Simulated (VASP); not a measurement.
# WSeS in VASP: single point with PBEsol+D3(BJ)

Aim: the single point of WSeS with PBEsol+D3(BJ).

Program: VASP 6.6.1. These are calculated values, not measurements. Logs are shortened: lines on timing, memory, paths and dates and some standing lists are left out, and cuts for length are marked.

## 1. The cell of the first run

The cell holds a slab with vacuum, 3 atoms: a = 3.149 Å, b = 3.149 Å, c = 24.520 Å, α = 90.00°, β = 90.00°, γ = 120.00°.

## 2. Single point, PBEsol+D3(BJ)

INCAR

```
PREC     = Accurate       # precision mode
ENCUT    = 400            # plane-wave cutoff, eV
EDIFF    = 1E-6           # SCF threshold, eV
ISMEAR   = 0              # smearing method
SIGMA    = 0.04           # smearing width, eV
LREAL    = F              # projectors in reciprocal space
LASPH    = T              # aspherical terms in the spheres
NELM     = 120            # most SCF steps
ALGO     = Normal         # electronic algorithm
ISIF     = 2              # what is computed and relaxed
LWAVE    = F              # write WAVECAR
LCHARG   = F              # write CHGCAR
LDIPOL   = T            
IDIPOL   = 3            
DIPOL    = 0.5 0.5 0.624
GGA      = PS             # functional
IVDW     = 12             # dispersion correction
NBANDS   = 20             # bands
GGA_COMPAT= F            
NELMDL   = -8
```

KPOINTS

```
regular mesh
0
Gamma
  12 12 1
```

POSCAR

```
WSeS
1.0
    3.1491125346      0.0000000000      0.0000000000
   -1.5745562673      2.7272114543      0.0000000000
    0.0000000000      0.0000000000     24.5200000000
Se W S
1 1 1
Direct
    0.0000000000      0.0000000000      0.5559409138
    0.3333333333      0.6666666667      0.6261330485
    0.0000000000      0.0000000000      0.6894571426
```

Potentials or basis: VASP PAW PBE potentials, release 64 (Se, W_sv, S).

On the command line:

```
$ cat potpaw_PBE.64/Se/POTCAR potpaw_PBE.64/W_sv/POTCAR potpaw_PBE.64/S/POTCAR > POTCAR
$ mpirun -np 1 vasp_std > vasp.out
```

OUTCAR:

```text
PREC = Accurate
   ENCUT = 400
   EDIFF = 1E-6
   ISMEAR = 0
   LREAL = F
   LASPH = T
   NELM = 120
   ISIF = 2
   GGA = PS
   IVDW = 12
   NELMDL = -8
 IVDW          = 12

 ion  position               nearest neighbor table
   1  0.000  0.000  0.556-   2 2.50   2 2.50   2 2.50
   2  0.333  0.667  0.626-   3 2.39   3 2.39   3 2.39   1 2.50   1 2.50   1 2.50
   3  0.000  0.000  0.689-   2 2.39   2 2.39   2 2.39

  LATTYP: Found a hexagonal cell.
 ALAT       =     3.1491125346
 C/A-ratio  =     7.7863206635

  Lattice vectors:

 A1 = (   3.1491125346,   0.0000000000,   0.0000000000)
 A2 = (  -1.5745562673,   2.7272114543,   0.0000000000)
 A3 = (   0.0000000000,   0.0000000000,  24.5200000000)

Analysis of symmetry for initial positions (statically):
=====================================================================
 Subroutine PRICEL returns:
 Original cell was already a primitive cell.

 Routine SETGRP: Setting up the symmetry group for a
 hexagonal supercell.

 Subroutine GETGRP returns: Found  6 space group operations
 (whereof  6 operations were pure point group operations)
 out of a pool of 24 trial point group operations.

The static configuration has the point symmetry C_3v.

Analysis of symmetry for dynamics (positions and initial velocities):
=====================================================================
 Subroutine PRICEL returns:
 Original cell was already a primitive cell.

 Routine SETGRP: Setting up the symmetry group for a
 hexagonal supercell.

 Subroutine GETGRP returns: Found  6 space group operations
 (whereof  6 operations were pure point group operations)
 out of a pool of 24 trial point group operations.

The dynamic configuration has the point symmetry C_3v.

 Subroutine INISYM returns: Found  6 space group operations
 (whereof  6 operations are pure point group operations),
 and found     1 'primitive' translations

----------------------------------------------------------------------------------------

                                     Primitive cell

  volume of cell :     210.5850

  direct lattice vectors                    reciprocal lattice vectors
     3.149112535  0.000000000  0.000000000     0.317549782  0.183337452  0.000000000
    -1.574556267  2.727211454  0.000000000     0.000000000  0.366674905  0.000000000
     0.000000000  0.000000000 24.520000000     0.000000000  0.000000000  0.040783034

  length of vectors
     3.149112535  3.149112535 24.520000000     0.366674905  0.366674905  0.040783034

  position of ions in fractional coordinates (direct lattice)
     0.000000000  0.000000000  0.555940914
     0.333333333  0.666666667  0.626133049
     0.000000000  0.000000000  0.689457143

  ion indices of the primitive-cell ions
   primitive index   ion index
                 1           1
                 2           2
                 3           3

----------------------------------------------------------------------------------------

 KPOINTS: regular mesh

Automatic generation of k-mesh.
 Grid dimensions read from file:
 generate k-points for:   12   12    1

 Generating k-lattice:

  Cartesian coordinates                     Fractional coordinates (reciprocal lattice)
     0.026462482  0.015278121  0.000000000     0.083333333 -0.000000000  0.000000000
     0.000000000  0.030556242  0.000000000     0.000000000  0.083333333  0.000000000
     0.000000000  0.000000000  0.040783034     0.000000000  0.000000000  1.000000000

  Length of vectors
     0.030556242  0.030556242  0.040783034

  Shift w.r.t. Gamma in fractional coordinates (k-lattice)
     0.000000000  0.000000000  0.000000000

 Subroutine IBZKPT returns following result:
 ===========================================

 Found     19 irreducible k-points:

 Following reciprocal coordinates:
            Coordinates               Weight
  0.000000  0.000000  0.000000      1.000000
  0.083333 -0.000000  0.000000      6.000000
  0.166667  0.000000  0.000000      6.000000
  0.250000 -0.000000  0.000000      6.000000
  0.333333 -0.000000  0.000000      6.000000
  0.416667 -0.000000  0.000000      6.000000
[... 11 lines left out ...]
  0.333333  0.250000  0.000000     12.000000
  0.333333  0.333333  0.000000      2.000000
   k-points           NKPTS =     19   k-points in BZ     NKDIM =     19   number of bands    NBANDS=     20
   number of dos      NEDOS =    301   number of ions     NIONS =      3
   total plane-waves  NPLWV =  92160
   dimension x,y,z NGX =    24 NGY =   24 NGZ =  160
   dimension x,y,z NGXF=    48 NGYF=   48 NGZF=  320
   ions per type =               1   1   1
   NGX,Y,Z   is equivalent  to a cutoff of  12.67, 12.67, 10.85 a.u.
   NGXF,Y,Z  is equivalent  to a cutoff of  25.34, 25.34, 21.70 a.u.
 SYSTEM =  unknown system
   PREC   = accura    normal or accurate (medium, high low for compatibility)
   ISTART =      0    job   : 0-new  1-cont  2-samecut
   ICHARG =      2    charge: 1-file 2-atom 10-const
   ISPIN  =      1    spin polarized calculation?
   LNONCOLLINEAR =      F non collinear calculations
   LSORBIT =      F    spin-orbit coupling
   LASPH  =      T    aspherical Exc in radial PAW
   ENCUT  =  400.0 eV  29.40 Ry    5.42 a.u.   5.14  5.14 39.99*2*pi/ulx,y,z
   NELM   =    120;   NELMIN=  2; NELMDL= -8     # of ELM steps
   EDIFF  = 0.1E-05   stopping-criterion for ELM
   LREAL  =      F    real-space projection
   EDIFFG = 0.1E-04   stopping-criterion for IOM
   NSW    =      0    number of steps for IOM
   IBRION =     -1    ionic relax: 0-MD 1-quasi-New 2-CG
   NFREE  =      0    steps in history (QN), initial steepest desc. (CG)
   ISIF   =      2    stress and relaxation
   ISYM   =      2    0-nonsym 1-usesym 2-fastsym
   POTIM  = 0.5000    time-step for ionic-motion
   TEBEG  =    0.0;   TEEND  =   0.0 temperature during run
   PSTRESS=    0.0 pullay stress
   NELECT =      26.0000    total number of electrons
   NUPDOWN=      -1.0000    fix difference up-down
   EMIN   =  10.00;   EMAX   =-10.00  energy-range for DOS
   EFERMI =   0.00;   METHOD = LEGACY
   ISMEAR =     0;   SIGMA  =   0.04  broadening in eV -4-tet -1-fermi 0-gaus
   EFERMI_NEDOS =   21; number of points for ismear=-14 and -15
   IALGO  =     38    algorithm
   IMIX   =      4    mixing-type and parameters
     AMIX     =   0.40;   BMIX     =  1.00
     AMIX_MAG =   1.60;   BMIX_MAG =  1.00
  volume/ion in A,a.u.               =      70.20       473.70
  Fermi-wavevector in a.u.,A,eV,Ry     =   0.815186  1.540478  9.041459  0.664528
  Thomas-Fermi vector in A             =   1.925229
   LORBIT       =      0    0 simple, 1 ext, 2 COOP (PROOUT), +10 PAW based schemes
   GGA     = PS    functional components
   LHFCALC =     F    Hartree Fock is set to
   AEXX    =    0.0000 exact exchange contribution
   IVDW    =    12    specifies the selected vdW correction
   LEPSILON=     F    determine dielectric tensor
   LRPA    =     F    only Hartree local field effects (RPA)
 non-spin polarized calculation
 Gauss-broadening in eV      SIGMA  =   0.04
  energy-cutoff  :      400.00
  volume of cell :      210.59
 maximum number of plane-waves:      3854
 NGX is ok and might be reduce to    24
   NGX = 11   NGY = 11   NGZ = 79

 dipolmoment           0.000000      0.000000     -0.000020 electrons x Angstroem

 number of electron      25.9999995 magnetization

 dipolmoment           0.000000      0.000000      0.032712 electrons x Angstroem

 Free energy of the ion-electron system (eV)
  ---------------------------------------------------
  ext. energy  EPLUGINS =         0.00000000
  ---------------------------------------------------
  free energy    TOTEN  =       -24.17775800 eV

  energy without entropy =      -24.17775800  energy(sigma->0) =      -24.17775800

 E-fermi :  -1.9199     XC(G=0):  -3.3153

 val. band max:       -2.2444917320   @ k =   0.3333   0.3333   0.0000
 cond. band min:      -0.4963666790   @ k =   0.1667   0.1667   0.0000
 fundamental gap:      1.7481250530
 Fermi energy:        -1.9199438602

 k-point     1 :       0.0000    0.0000    0.0000
  band No.  band energies     occupation
      1     -76.0614      2.00000
      2     -40.3837      2.00000
      3     -40.1409      2.00000
      4     -40.1409      2.00000
      5     -17.3700      2.00000
      6     -15.7873      2.00000
[... 12 lines left out ...]
     19       3.0788      0.00000
     20       3.1552      0.00000

 k-point     2 :       0.0833   -0.0000    0.0000
  band No.  band energies     occupation
      1     -76.0600      2.00000
      2     -40.3789      2.00000
      3     -40.1667      2.00000
      4     -40.1469      2.00000
      5     -17.2477      2.00000
      6     -15.7297      2.00000
[... 12 lines left out ...]
     19       3.2863      0.00000
     20       3.3219      0.00000

 k-point     3 :       0.1667    0.0000    0.0000
  band No.  band energies     occupation
      1     -76.0564      2.00000
      2     -40.3658      2.00000
      3     -40.2364      2.00000
      4     -40.1631      2.00000
      5     -16.8964      2.00000
      6     -15.5654      2.00000
[... 12 lines left out ...]
     19       3.7074      0.00000
     20       3.7665      0.00000

 k-point     4 :       0.2500   -0.0000    0.0000
  band No.  band energies     occupation
      1     -76.0515      2.00000
      2     -40.3479      2.00000
      3     -40.3303      2.00000
      4     -40.1851      2.00000
      5     -16.3655      2.00000
      6     -15.3213      2.00000
[... 12 lines left out ...]
     19       4.3091      0.00000
     20       4.4228      0.00000

 k-point     5 :       0.3333   -0.0000    0.0000
  band No.  band energies     occupation
      1     -76.0466      2.00000
      2     -40.4228      2.00000
      3     -40.3298      2.00000
      4     -40.2071      2.00000
      5     -15.7475      2.00000
      6     -15.0473      2.00000
[... 12 lines left out ...]
     19       4.6820      0.00000
     20       5.0551      0.00000

 k-point     6 :       0.4167   -0.0000    0.0000
  band No.  band energies     occupation
      1     -76.0430      2.00000
      2     -40.4896      2.00000
      3     -40.3166      2.00000
      4     -40.2231      2.00000
      5     -15.2081      2.00000
      6     -14.8177      2.00000
[... 12 lines left out ...]
     19       4.9193      0.00000
     20       5.2204      0.00000

 k-point     7 :       0.5000   -0.0000    0.0000
  band No.  band energies     occupation
      1     -76.0416      2.00000
      2     -40.5139      2.00000
      3     -40.3118      2.00000
      4     -40.2289      2.00000
      5     -14.9863      2.00000
      6     -14.7209      2.00000
[... 12 lines left out ...]
     19       5.1546      0.00000
     20       5.3635      0.00000
[... 162 lines left out ...]
 k-point    15 :       0.3333    0.1667    0.0000
  band No.  band energies     occupation
      1     -76.0416      2.00000
      2     -40.4673      2.00000
      3     -40.3118      2.00000
      4     -40.2774      2.00000
      5     -15.0213      2.00000
      6     -14.7106      2.00000
[... 12 lines left out ...]
     19       5.6358      0.00000
     20       6.2112      0.00000

 k-point    16 :       0.4167    0.1667    0.0000
  band No.  band energies     occupation
      1     -76.0405      2.00000
      2     -40.4834      2.00000
      3     -40.3076      2.00000
      4     -40.2876      2.00000
      5     -14.8295      2.00000
      6     -14.6153      2.00000
[... 12 lines left out ...]
     19       6.1497      0.00000
     20       6.6818      0.00000

 k-point    17 :       0.2500    0.2500    0.0000
  band No.  band energies     occupation
      1     -76.0416      2.00000
      2     -40.4452      2.00000
      3     -40.3118      2.00000
      4     -40.3002      2.00000
      5     -15.0328      2.00000
      6     -14.7069      2.00000
[... 12 lines left out ...]
     19       5.6698      0.00000
     20       5.9970      0.00000

 k-point    18 :       0.3333    0.2500    0.0000
  band No.  band energies     occupation
      1     -76.0398      2.00000
      2     -40.4495      2.00000
      3     -40.3379      2.00000
      4     -40.3052      2.00000
      5     -14.7399      2.00000
      6     -14.5498      2.00000
[... 12 lines left out ...]
     19       5.4183      0.00000
     20       6.6776      0.00000

 k-point    19 :       0.3333    0.3333    0.0000
  band No.  band energies     occupation
      1     -76.0392      2.00000
      2     -40.4192      2.00000
      3     -40.3838      2.00000
      4     -40.3028      2.00000
      5     -14.6411      2.00000
      6     -14.4787      2.00000
[... 12 lines left out ...]
     19       4.8438      0.00000
     20       6.9405      0.00000

------------------------ aborting loop because EDIFF is reached ----------------------------------------

 vacuum level on the upper side and lower side of the slab       (xc-potential included)         0.326        -0.348

 Edisp (eV)   -0.83345

 E8    (eV) :    -0.5721

  FORCE on cell =-STRESS in cart. coord.  units (eV):
  Direction    XX          YY          ZZ          XY          YZ          ZX
  --------------------------------------------------------------------------------------
  -------------------------------------------------------------------------------------
  Total       1.12349     1.12349     0.26062    -0.00000     0.00000     0.00000
  in kB       8.54775     8.54775     1.98283    -0.00000     0.00000     0.00000
  external pressure =        6.36 kB  Pullay stress =        0.00 kB

 VOLUME and BASIS-vectors are now :
 -----------------------------------------------------------------------------
  energy-cutoff  :      400.00
  volume of cell :      210.59
      direct lattice vectors                 reciprocal lattice vectors
     3.149112535  0.000000000  0.000000000     0.317549782  0.183337452  0.000000000
    -1.574556267  2.727211454  0.000000000     0.000000000  0.366674905  0.000000000
     0.000000000  0.000000000 24.520000000     0.000000000  0.000000000  0.040783034

 POSITION                                       TOTAL-FORCE (eV/Angst)
 -----------------------------------------------------------------------------------
      0.00000      0.00000     13.63167        -0.000000      0.000000     -0.145108
     -0.00000      1.81814     15.35278         0.000000     -0.000000      0.118695
      0.00000      0.00000     16.90549        -0.000000      0.000000      0.026413
 -----------------------------------------------------------------------------------
    total drift:                                0.000000     -0.000000     -0.000050

  FREE ENERGIE OF THE ION-ELECTRON SYSTEM (eV)
  ---------------------------------------------------
  free  energy   TOTEN  =       -25.0112066144 eV

  energy  without entropy=      -25.0112066144  energy(sigma->0) =      -25.01120661

 vacuum level on the upper side and lower side of the slab         3.433         2.734
```

Run time: 85 s. Hardware: 1 thread of Intel Xeon Platinum 8375C at 2.90GHz (Ice Lake), shared host; peak memory 0.32 GiB.

What came out:

```
Free energy                : -25.0112 eV
Largest force              : 0.145 eV/Å
Band gap on the k mesh     : 1.75 eV (least direct gap 2.09 eV)
Dispersion energy per atom : -0.278 eV
```

Forces on the atoms (eV/Å):
```
Se   0.000  0.000 -0.145
W    0.000  0.000  0.119
S    0.000  0.000  0.026
```

Caveat: the PAW data sets were made with another functional, which shifts forces and pressure a little; spin-orbit coupling is left out, which moves the levels of the heavy elements.
